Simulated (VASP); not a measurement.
# Y (P6/mmm) in VASP: a series of runs

Y is run at these levels: r2SCAN; tasks: single point.

Program: VASP 6.6.1. These are calculated values, not measurements. Logs are shortened: lines on timing, memory, paths and dates and some standing lists are left out, and cuts for length are marked.

## Step 1: The cell of the first run

Symmetry: P6/mmm, No. 191, hexagonal system. Conventional cell: a = 5.685 Å, b = 5.685 Å, c = 3.546 Å, α = 90.00°, β = 90.00°, γ = 120.00°. Y (site symmetry 6/mmm) has 14 Y at 3.55 to 3.73 Å within 4.7 Å. Within 4.3 Å of Y (site symmetry -6m2) lie 11 Y at 3.28 to 3.73 Å.

This isn't the form of Y at room conditions, which is hcp.

## Step 2: Single point, r2SCAN

The input, POSCAR:

```
Y
1.0
    5.6851641738      0.0000000000      0.0000000000
   -2.8425820869      4.9234965992      0.0000000000
    0.0000000000      0.0000000000      3.5462886851
Y
3
Direct
    0.0000000000      0.0000000000      0.0000000000
    0.3333333333      0.6666666667      0.5000000000
    0.6666666667      0.3333333333      0.5000000000
```

The input, INCAR.step1:

```
SYSTEM = Y
PREC     = Accurate       ! precision mode
ENCUT    = 550            ! plane-wave cutoff, eV
ISMEAR   = -1             ! smearing method
SIGMA    = 0.1            ! smearing width, eV
LREAL    = .FALSE.        ! projectors in reciprocal space
LASPH    = .TRUE.         ! aspherical terms in the spheres
NELM     = 120            ! most SCF steps
NBANDS   = 24             ! bands
GGA      = PE             ! functional
ALGO     = Normal         ! electronic algorithm
EDIFF    = 1E-5           ! SCF threshold, eV
LWAVE    = .TRUE.         ! write WAVECAR
LCHARG   = .FALSE.        ! write CHGCAR
GGA_COMPAT= .FALSE.
```

The input, INCAR.step2:

```
SYSTEM = Y
PREC     = Accurate       ! precision mode
ENCUT    = 550            ! plane-wave cutoff, eV
EDIFF    = 1E-6           ! SCF threshold, eV
ISMEAR   = -1             ! smearing method
SIGMA    = 0.1            ! smearing width, eV
LREAL    = .FALSE.        ! projectors in reciprocal space
LASPH    = .TRUE.         ! aspherical terms in the spheres
NELM     = 120            ! most SCF steps
ALGO     = Normal         ! electronic algorithm
ISIF     = 2              ! what is computed and relaxed
LWAVE    = .FALSE.        ! write WAVECAR
LCHARG   = .TRUE.         ! write CHGCAR
METAGGA  = R2SCAN         ! meta-GGA
LMIXTAU  = .TRUE.       
LELF     = .TRUE.         ! ELF
LVHAR    = .TRUE.       
NBANDS   = 24             ! bands
ISTART   = 1            
GGA_COMPAT= .FALSE.
```

The input, KPOINTS:

```
Automatic mesh
0
G
  7 7 9
  0 0 0
```

Potentials or basis: VASP PAW PBE potentials, release 64 (Y_sv).

On the command line:

```
> cat potpaw_PBE.64/Y_sv/POTCAR > POTCAR
> cp INCAR.step1 INCAR
> mpirun -np 1 vasp_std > vasp.out
> cp INCAR.step2 INCAR
> mpirun -np 1 vasp_std > vasp.out
```

OUTCAR:

```text
SYSTEM = Y
   PREC = Accurate
   ENCUT = 550
   EDIFF = 1E-6
   ISMEAR = -1
   LREAL = .FALSE.
   LASPH = .TRUE.
   NELM = 120
   ISIF = 2
   METAGGA = R2SCAN
   ISTART = 1

 ion  position               nearest neighbor table
   1  0.000  0.000  0.000-   2 3.73   3 3.73   2 3.73   3 3.73   3 3.73   3 3.73   2 3.73   2 3.73
                             3 3.73   3 3.73   2 3.73   2 3.73
   2  0.333  0.667  0.500-   3 3.28   3 3.28   3 3.28   1 3.73   1 3.73   1 3.73   1 3.73   1 3.73
                             1 3.73
   3  0.667  0.333  0.500-   2 3.28   2 3.28   2 3.28   1 3.73   1 3.73   1 3.73   1 3.73   1 3.73
                             1 3.73

  LATTYP: Found a hexagonal cell.
 ALAT       =     5.6851641738
 C/A-ratio  =     0.6237794682

  Lattice vectors:

 A1 = (   5.6851641738,   0.0000000000,   0.0000000000)
 A2 = (  -2.8425820869,   4.9234965992,   0.0000000000)
 A3 = (   0.0000000000,   0.0000000000,   3.5462886851)

Analysis of symmetry for initial positions (statically):
=====================================================================
 Subroutine PRICEL returns:
 Original cell was already a primitive cell.

 Routine SETGRP: Setting up the symmetry group for a
 hexagonal supercell.

 Subroutine GETGRP returns: Found 24 space group operations
 (whereof 24 operations were pure point group operations)
 out of a pool of 24 trial point group operations.

The static configuration has the point symmetry D_6h.

Analysis of symmetry for dynamics (positions and initial velocities):
=====================================================================
 Subroutine PRICEL returns:
 Original cell was already a primitive cell.

 Routine SETGRP: Setting up the symmetry group for a
 hexagonal supercell.

 Subroutine GETGRP returns: Found 24 space group operations
 (whereof 24 operations were pure point group operations)
 out of a pool of 24 trial point group operations.

The dynamic configuration has the point symmetry D_6h.

 Subroutine INISYM returns: Found 24 space group operations
 (whereof 24 operations are pure point group operations),
 and found     1 'primitive' translations

----------------------------------------------------------------------------------------

                                     Primitive cell

  volume of cell :      99.2638

  direct lattice vectors                    reciprocal lattice vectors
     5.685164174  0.000000000  0.000000000     0.175896416  0.101553843  0.000000000
    -2.842582087  4.923496599  0.000000000     0.000000000  0.203107686  0.000000000
     0.000000000  0.000000000  3.546288685     0.000000000  0.000000000  0.281984939

  length of vectors
     5.685164174  5.685164174  3.546288685     0.203107686  0.203107686  0.281984939

  position of ions in fractional coordinates (direct lattice)
     0.000000000  0.000000000  0.000000000
     0.333333333  0.666666667  0.500000000
     0.666666667  0.333333333  0.500000000

  ion indices of the primitive-cell ions
   primitive index   ion index
                 1           1
                 2           2
                 3           3

----------------------------------------------------------------------------------------

 KPOINTS: Automatic mesh

Automatic generation of k-mesh.
 Grid dimensions read from file:
 generate k-points for:    7    7    9

 Generating k-lattice:

  Cartesian coordinates                     Fractional coordinates (reciprocal lattice)
     0.025128059  0.014507692  0.000000000     0.142857143  0.000000000  0.000000000
     0.000000000  0.029015384  0.000000000     0.000000000  0.142857143  0.000000000
     0.000000000  0.000000000  0.031331660     0.000000000  0.000000000  0.111111111

  Length of vectors
     0.029015384  0.029015384  0.031331660

  Shift w.r.t. Gamma in fractional coordinates (k-lattice)
     0.000000000  0.000000000  0.000000000

 Subroutine IBZKPT returns following result:
 ===========================================

 Found     40 irreducible k-points:

 Following reciprocal coordinates:
            Coordinates               Weight
  0.000000  0.000000  0.000000      1.000000
  0.142857 -0.000000  0.000000      6.000000
  0.285714  0.000000  0.000000      6.000000
  0.428571  0.000000  0.000000      6.000000
  0.142857  0.142857  0.000000      6.000000
  0.285714  0.142857  0.000000     12.000000
[... 16 lines left out ...]
  0.428571  0.142857  0.222222     12.000000
  0.285714  0.285714  0.222222     12.000000
 [... further k-points ...]
   k-points           NKPTS =     40   k-points in BZ     NKDIM =     40   number of bands    NBANDS=     24
   number of dos      NEDOS =    301   number of ions     NIONS =      3
   total plane-waves  NPLWV =  64512
   dimension x,y,z NGX =    48 NGY =   48 NGZ =   28
   dimension x,y,z NGXF=    96 NGYF=   96 NGZF=   56
   ions per type =               3
   NGX,Y,Z   is equivalent  to a cutoff of  14.04, 14.04, 13.13 a.u.
   NGXF,Y,Z  is equivalent  to a cutoff of  28.07, 28.07, 26.25 a.u.
 SYSTEM =  Y
   PREC   = accura    normal or accurate (medium, high low for compatibility)
   ISTART =      1    job   : 0-new  1-cont  2-samecut
   ICHARG =      0    charge: 1-file 2-atom 10-const
   ISPIN  =      1    spin polarized calculation?
   LNONCOLLINEAR =      F non collinear calculations
   LSORBIT =      F    spin-orbit coupling
   LASPH  =      T    aspherical Exc in radial PAW
   ENCUT  =  550.0 eV  40.42 Ry    6.36 a.u.  10.87 10.87  6.78*2*pi/ulx,y,z
   NELM   =    120;   NELMIN=  2; NELMDL=  0     # of ELM steps
   EDIFF  = 0.1E-05   stopping-criterion for ELM
   LREAL  =      F    real-space projection
   EDIFFG = 0.1E-04   stopping-criterion for IOM
   NSW    =      0    number of steps for IOM
   IBRION =     -1    ionic relax: 0-MD 1-quasi-New 2-CG
   NFREE  =      0    steps in history (QN), initial steepest desc. (CG)
   ISIF   =      2    stress and relaxation
   ISYM   =      2    0-nonsym 1-usesym 2-fastsym
   POTIM  = 0.5000    time-step for ionic-motion
   TEBEG  =    0.0;   TEEND  =   0.0 temperature during run
   PSTRESS=    0.0 pullay stress
   NELECT =      33.0000    total number of electrons
   NUPDOWN=      -1.0000    fix difference up-down
   EMIN   =  10.00;   EMAX   =-10.00  energy-range for DOS
   EFERMI =   0.00;   METHOD = LEGACY
   ISMEAR =    -1;   SIGMA  =   0.10  broadening in eV -4-tet -1-fermi 0-gaus
   EFERMI_NEDOS =   21; number of points for ismear=-14 and -15
   IALGO  =     38    algorithm
   IMIX   =      4    mixing-type and parameters
     AMIX     =   0.40;   BMIX     =  1.00
     AMIX_MAG =   1.60;   BMIX_MAG =  1.00
  volume/ion in A,a.u.               =      33.09       223.29
  Fermi-wavevector in a.u.,A,eV,Ry     =   1.134094  2.143128 17.499409  1.286170
  Thomas-Fermi vector in A             =   2.270798
   LORBIT       =      0    0 simple, 1 ext, 2 COOP (PROOUT), +10 PAW based schemes
   METAGGA = R2SCAN    functional components
   LHFCALC =     F    Hartree Fock is set to
   AEXX    =    0.0000 exact exchange contribution
   IVDW    =     0    specifies the selected vdW correction
   LEPSILON=     F    determine dielectric tensor
   LRPA    =     F    only Hartree local field effects (RPA)
 non-spin polarized calculation
  energy-cutoff  :      550.00
  volume of cell :       99.26
 maximum number of plane-waves:      2924
 NGX is ok and might be reduce to    48

 number of electron      33.0000001 magnetization

 Free energy of the ion-electron system (eV)
  ---------------------------------------------------
  ext. energy  EPLUGINS =         0.00000000
  ---------------------------------------------------
  free energy    TOTEN  =       -60.75776890 eV

  energy without entropy =      -60.58158896  energy(sigma->0) =      -60.66967893

 E-fermi :   2.9518     XC(G=0): -10.0337

 val. band max:        2.9514768190   @ k =   0.2857   0.0000   0.3333
 cond. band min:       2.9599836354   @ k =   0.2857   0.1429   0.3333
 fundamental gap:      0.0085068164
 Fermi energy:         2.9517888240

 k-point     1 :       0.0000    0.0000    0.0000
  band No.  band energies     occupation
      1     -41.2929      2.00000
      2     -41.1907      2.00000
      3     -41.1130      2.00000
      4     -20.8257      2.00000
      5     -20.8257      2.00000
      6     -20.5742      2.00000
[... 16 lines left out ...]
     23       6.0091      0.00000
     24       6.0091      0.00000

 k-point     2 :       0.1429   -0.0000    0.0000
  band No.  band energies     occupation
      1     -41.2879      2.00000
      2     -41.1950      2.00000
      3     -41.1138      2.00000
      4     -20.8516      2.00000
      5     -20.8278      2.00000
      6     -20.5400      2.00000
[... 16 lines left out ...]
     23       5.7009      0.00000
     24       5.7967      0.00000

 k-point     3 :       0.2857    0.0000    0.0000
  band No.  band energies     occupation
      1     -41.2747      2.00000
      2     -41.2067      2.00000
      3     -41.1156      2.00000
      4     -20.8964      2.00000
      5     -20.8049      2.00000
      6     -20.4707      2.00000
[... 16 lines left out ...]
     23       5.6307      0.00000
     24       6.2907      0.00000

 k-point     4 :       0.4286    0.0000    0.0000
  band No.  band energies     occupation
      1     -41.2590      2.00000
      2     -41.2210      2.00000
      3     -41.1171      2.00000
      4     -20.9252      2.00000
      5     -20.7439      2.00000
      6     -20.5361      2.00000
[... 16 lines left out ...]
     23       5.8765      0.00000
     24       6.4420      0.00000

 k-point     5 :       0.1429    0.1429    0.0000
  band No.  band energies     occupation
      1     -41.2788      2.00000
      2     -41.2030      2.00000
      3     -41.1151      2.00000
      4     -20.8769      2.00000
      5     -20.8246      2.00000
      6     -20.4844      2.00000
[... 451 lines left out ...]
 k-point    22 :       0.2857    0.1429    0.2222
  band No.  band energies     occupation
      1     -41.2523      2.00000
      2     -41.2063      2.00000
      3     -41.1067      2.00000
      4     -20.8755      2.00000
      5     -20.7536      2.00000
      6     -20.6063      2.00000
[... 16 lines left out ...]
     23       5.8081      0.00000
     24       6.3262      0.00000

 k-point    23 :       0.4286    0.1429    0.2222
  band No.  band energies     occupation
      1     -41.2417      2.00000
      2     -41.2164      2.00000
      3     -41.1072      2.00000
      4     -20.8853      2.00000
      5     -20.7189      2.00000
      6     -20.6223      2.00000
[... 16 lines left out ...]
     23       5.7052      0.00000
     24       6.6664      0.00000

 k-point    24 :       0.2857    0.2857    0.2222
  band No.  band energies     occupation
      1     -41.2379      2.00000
      2     -41.2200      2.00000
      3     -41.1075      2.00000
      4     -20.8841      2.00000
      5     -20.7010      2.00000
      6     -20.6263      2.00000
[... 16 lines left out ...]
     23       5.4070      0.00000
     24       6.6985      0.00000

 [... further k-points ...]

------------------------ aborting loop because EDIFF is reached ----------------------------------------

  FORCE on cell =-STRESS in cart. coord.  units (eV):
  Direction    XX          YY          ZZ          XY          YZ          ZX
  --------------------------------------------------------------------------------------
  -------------------------------------------------------------------------------------
  Total        0.0472666      0.0472666      0.0397980      0.0000000     -0.0000000      0.0000000
  in kB        0.7629119      0.7629119      0.6423634      0.0000000     -0.0000000      0.0000000
  external PRESSURE =       0.7227290 kB  Pullay stress =       0.0000000 kB

 VOLUME and BASIS-vectors are now :
 -----------------------------------------------------------------------------
  energy-cutoff  :      550.00
  volume of cell :       99.26
      direct lattice vectors                 reciprocal lattice vectors
     5.685164174  0.000000000  0.000000000     0.175896416  0.101553843  0.000000000
    -2.842582087  4.923496599  0.000000000     0.000000000  0.203107686  0.000000000
     0.000000000  0.000000000  3.546288685     0.000000000  0.000000000  0.281984939

 POSITION                                       TOTAL-FORCE (eV/Angst)
 -----------------------------------------------------------------------------------
      0.00000      0.00000      0.00000         0.000000      0.000000      0.000000
     -0.00000      3.28233      1.77314        -0.000000      0.000000     -0.000000
      2.84258      1.64117      1.77314         0.000000     -0.000000      0.000000
 -----------------------------------------------------------------------------------
    total drift:                               -0.000000      0.000000     -0.000000

  FREE ENERGIE OF THE ION-ELECTRON SYSTEM (eV)
  ---------------------------------------------------
  free  energy   TOTEN  =       -60.7577688952 eV

  energy  without entropy=      -60.5815889622  energy(sigma->0) =      -60.66967893
```

It took 13 min on 1 thread of Oxide Virtual Turin-like, shared host; peak memory 0.28 GiB.

What came out:

| Item | Value |
| --- | --- |
| Free energy | -60.7578 eV |
| Pressure | 0.1 GPa |
| Band gap on the k mesh | zero (an odd number of electrons rules out a gap without spin polarisation) |

Caveat: the PAW data sets were made with another functional, which shifts forces and pressure a little.

## Step 3: Single point, r2SCAN (29.12 Å³/atom)

This run uses another cell than the first one, of 29.12 Å³/atom.

The input, POSCAR:

```
Y
1.0
    5.4480017026      0.0000000000      0.0000000000
   -2.7240008513      4.7181078743      0.0000000000
    0.0000000000      0.0000000000      3.3983516050
Y
3
Direct
    0.0000000000      0.0000000000      0.0000000000
    0.3333333333      0.6666666667      0.5000000000
    0.6666666667      0.3333333333      0.5000000000
```

The input, INCAR.step1:

```
SYSTEM = Y
  PREC = Accurate
  ENCUT = 550
  ISMEAR = -1
  SIGMA = 0.1
  LREAL = .False.
  LASPH = .True.
  NELM = 120
  NBANDS = 24
  GGA = PE
  ALGO = Normal
  EDIFF = 1E-5
  LWAVE = .True.
  LCHARG = .False.
  GGA_COMPAT = .False.
```

The input, INCAR.step2:

```
SYSTEM = Y
  PREC = Accurate
  ENCUT = 550
  EDIFF = 1E-6
  ISMEAR = -1
  SIGMA = 0.1
  LREAL = .False.
  LASPH = .True.
  NELM = 120
  ALGO = Normal
  ISIF = 2
  LWAVE = .False.
  LCHARG = .True.
  METAGGA = R2SCAN
  LMIXTAU = .True.
  LELF = .True.
  LVHAR = .True.
  NBANDS = 24
  ISTART = 1
  GGA_COMPAT = .False.
```

The input, KPOINTS:

```
regular mesh
0
Gamma
  7 7 10
  0 0 0
```

Potentials or basis: VASP PAW PBE potentials, release 64 (Y_sv).

On the command line:

```
> cat potpaw_PBE.64/Y_sv/POTCAR > POTCAR
> cp INCAR.step1 INCAR
> mpirun -np 1 vasp_std > vasp.out
> cp INCAR.step2 INCAR
> mpirun -np 1 vasp_std > vasp.out
```

Run time: 14 min. Hardware: 1 thread of Oxide Virtual Turin-like, shared host; peak memory 0.25 GiB.

It converged, with:

- Free energy: -60.5417 eV
- Pressure: 6.2 GPa
- Band gap on the k mesh: zero (an odd number of electrons rules out a gap without spin polarisation)

Stress tensor (GPa, compression positive):
```
6.35 0.00 0.00
0.00 6.35 0.00
0.00 0.00 5.77
```

Levels at points of the mesh, in eV from the Fermi level:
```tsv
k point	band 13	band 14	band 15	band 16	band 17	band 18	band 19	band 20	band 21	band 22
(0.00, 0.00, 0.00)	-4.98	-1.13	0.08	0.08	0.22	0.22	0.81	2.23	2.91	2.91
(0.00, 0.00, 0.50)	-1.64	-1.40	-1.40	-1.08	-0.84	-0.84	1.96	1.96	2.69	2.69
```

Caveat: the cell stands under pressure; the PAW data sets were made with another functional, which shifts forces and pressure a little.

The gap in the log of VASP goes by the Fermi energy; the results here count the filled bands.